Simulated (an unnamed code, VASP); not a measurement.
Two plane-wave programs on MoSe2

```xyz
9
Lattice="3.2693 0.0000 0.0000 -1.6347 2.8313 0.0000 0.0000 0.0000 31.4378" Properties=species:S:1:pos:R:3 pbc="T T T"
Se    1.6347    0.9438    7.5000
Se    1.6347    0.9438   10.8286
Se    0.0000    1.8875   14.0546
Se    0.0000    1.8875   17.3832
Se    1.6347    0.9438   20.6092
Se    1.6347    0.9438   23.9378
Mo    0.0000    1.8875    9.1643
Mo    1.6347    0.9438   15.7189
Mo    0.0000    1.8875   22.2735
```

Alike in both runs: task single point; functional PBEsol; k mesh 9 × 9 × 1; occupations gaussian, width 0.05 eV; no spin polarisation.

|  | VASP | unnamed code |
| --- | --- | --- |
| version | VASP 6.6.1 | unnamed code |
| potentials or method | VASP PAW PBE potentials, release 64 (Se, Mo_sv) | scalar-relativistic, plane waves, PAW |
| plane-wave cutoff (eV) | 400 | 420 |
| valence electrons in the cell | 78 | 138 |

|  | VASP | unnamed code | unnamed code less VASP |
| --- | --- | --- | --- |
| gap on the k mesh at the Fermi level (eV) | 1.16 | 1.17 | +0.003 |
| least direct gap on the mesh (eV) | 1.52 | 1.52 | -0.001 |
| rms of the force components (eV/Å) | 0.022 | 0.014 | -0.0086 |

VASP's potentials were made for PBE, not for PBEsol. VASP's potentials hold 78 valence electrons a cell and the unnamed code's 138, so a difference there can come from the potentials and not from the codes. The unnamed code's warnings: xc potential rough in thin density.

How long it took:

- unnamed code: 10 s of wall time on 2 threads of an Intel Xeon 6975P-C (Granite Rapids), started by `dft run input.yaml --threads 2 --pin off --max-ram 5120MiB --backend cpu --events-out ev --progress --plain --runs-dir out`.

Each run was timed once on a shared host, so it is rough. A time includes anything else that the run computed. The unnamed code was a development build. These times show the scale of the cost.
